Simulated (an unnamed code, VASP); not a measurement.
Two plane-wave programs on AlGa3N4

INCAR

```
PREC     = Accurate       # precision mode
ENCUT    = 1330           # plane-wave cutoff, eV
EDIFF    = 1E-6           # SCF threshold, eV
ISMEAR   = 0              # smearing method
SIGMA    = 0.05           # smearing width, eV
LREAL    = F              # projectors in reciprocal space
LASPH    = T              # aspherical terms in the spheres
NELM     = 120            # most SCF steps
ALGO     = Normal         # electronic algorithm
ISIF     = 2              # what is computed and relaxed
LWAVE    = F              # write WAVECAR
LCHARG   = F              # write CHGCAR
GGA      = CA             # functional
NBANDS   = 41             # bands
GGA_COMPAT= F
```

Contents of KPOINTS:

```
regular mesh
0
Gamma
  6 6 6
```

File POSCAR:

```
AlGa3N4
1.0
    4.5588671544      0.2843948881      0.2843948881
    0.2843948881      4.5588671544      0.2843948881
    0.2843948881      0.2843948881      4.5588671544
Al Ga N
1 3 4
Direct
    0.0000000000      0.0000000000      0.0000000000
    0.5000000000      0.5000000000      0.0000000000
    0.5000000000      0.0000000000      0.5000000000
    0.0000000000      0.5000000000      0.5000000000
    0.7548078379      0.7548078379      0.2451921621
    0.7548078379      0.2451921621      0.7548078379
    0.2451921621      0.7548078379      0.7548078379
    0.2451921621      0.2451921621      0.2451921621
```

Input for the unnamed code:

```yaml
crystal:
  lattice:
    - [4.5588671544, 0.2843948881, 0.2843948881]
    - [0.2843948881, 4.5588671544, 0.2843948881]
    - [0.2843948881, 0.2843948881, 4.5588671544]
  atoms:
    - { symbol: Al, position: [0.0, 0.0, 0.0] }
    - { symbol: Ga, position: [0.5, 0.5, 0.0] }
    - { symbol: Ga, position: [0.5, 0.0, 0.5] }
    - { symbol: Ga, position: [0.0, 0.5, 0.5] }
    - { symbol: "N", position: [0.7548078379, 0.7548078379, 0.2451921621] }
    - { symbol: "N", position: [0.7548078379, 0.2451921621, 0.7548078379] }
    - { symbol: "N", position: [0.2451921621, 0.7548078379, 0.7548078379] }
    - { symbol: "N", position: [0.2451921621, 0.2451921621, 0.2451921621] }
basis:
  ecutwfc: 520.0
kpoints:
  mp_grid: { grid: [6, 6, 6] }
hamiltonian:
  xc: lda
  pseudopotentials: { kind: paw, paw: { folder: soft_1 } }
scf:
  occupations: { method: gaussian, width: 0.05 }
output:
  forces: true
  stress: true
  eigenvalues: true
```

Alike in both runs: task single point; functional LDA; k mesh 6 × 6 × 6; occupations gaussian, width 0.05 eV; no spin polarisation.

|  | VASP | unnamed code |
| --- | --- | --- |
| version | VASP 6.6.1 | unnamed code |
| potentials or method | VASP PAW LDA potentials, release 64 (Al, Ga_d, N_h) | scalar-relativistic, plane waves, PAW |
| plane-wave cutoff (eV) | 1330 | 520 |
| valence electrons in the cell | 62 | 62 |

The unnamed code gave:

* gap on the k mesh at the Fermi level (eV): 0.83
* least direct gap on the mesh (eV): 0.83
* pressure (GPa): -6.1
* traceless stress, the component that is largest in VASP (GPa): -17.37
* rms of the force components (eV/Å): 0.061

Which values does VASP return?

gap on the k mesh at the Fermi level (eV): 0.82; least direct gap on the mesh (eV): 0.82; pressure (GPa): -5.4; traceless stress, the component that is largest in VASP (GPa): -17.62; rms of the force components (eV/Å): 0.087.

The unnamed code warns that its potentials were made for another functional, while VASP's fit it. LDA's correlation is that of Perdew and Zunger in VASP and of Perdew and Wang (1992) in the unnamed code. Atom by atom the forces differ by 0.033 eV/Å (rms over components).

Time and hardware:

- unnamed code: 7.8 s of wall time on 2 threads of an Arm Neoverse V2, started by `dft run input.yaml --threads 2 --pin off --max-ram 4096MiB --backend cpu --events-out ev --progress --plain --runs-dir out`.

Each time is that of a single run on a host shared with other jobs, which can slow it. A time includes anything else that the run computed. The unnamed code was a development build. These times show the scale of the cost.
